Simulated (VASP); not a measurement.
The system is PbS.

```
Pb S
1.0
     4.08970    0.00000    0.00000
    -2.04485    3.54178    0.00000
     0.00000    0.00000    3.78817
Pb S
1 1
Cartesian
  0.0000 0.0000 0.0000
  2.0448 1.1806 1.8941
```

| Item | Value |
| --- | --- |
| Program | VASP 6.6.1 |
| Task | relaxation of cell and atoms |
| Functional | PBE |
| Dispersion | D3(BJ) |
| Potentials or basis | VASP PAW PBE potentials, release 64 (Pb_d, S) |
| Cutoff | 600 eV |
| k mesh | 8 × 8 × 7 |
| Occupations | fermi-dirac, width 0.05 eV |
| Spin | no spin polarisation |

At the start: pressure -2.0 GPa; volume 27.44 Å³/atom.

Question: How do energy, volume and symmetry change on relaxing?

Answer: Over 5 steps the energy falls by 7.4 meV/atom and the volume is 26.26 Å³/atom (-4.3 %); space group P-6m2 (No. 187, to 0.05 Å).

The path:
| step | energy change (eV) | largest force (eV/Å) | pressure (GPa) | volume (Å³) |
| --- | --- | --- | --- | --- |
| 1 | 0.0000 | 0.0000 | -1.96 | 54.87 |
| 2 | -0.0129 | 0.0000 | 0.46 | 52.25 |
| 3 | -0.0136 | 0.0000 | 0.01 | 52.70 |
| 4 | -0.0146 | 0.0000 | 0.00 | 52.61 |
| 5 | -0.0149 | 0.0000 | -0.01 | 52.52 |

Final structure:
```yaml
crystal:
  lattice:
    - [4.01155, 0.00000, 0.00000]
    - [-2.00578, 3.47411, 0.00000]
    - [0.00000, 0.00000, 3.76829]
  atoms:
    - { symbol: Pb, position: [0.00000, 0.00000, 0.00000] }
    - { symbol: S, position: [0.66667, 0.33333, 0.50000] }
```

Caveat: pairwise dispersion overbinds metals, which lowers pressure and volume.

Time and hardware: the PBE+D3(BJ) cell relaxation behind this (2 atoms in its input) took 80 s (wall time) on one MPI rank of Intel Xeon Platinum 8488C (Sapphire Rapids). The command was `mpirun -np 1 vasp_std > vasp.out`. The host was shared with other jobs.
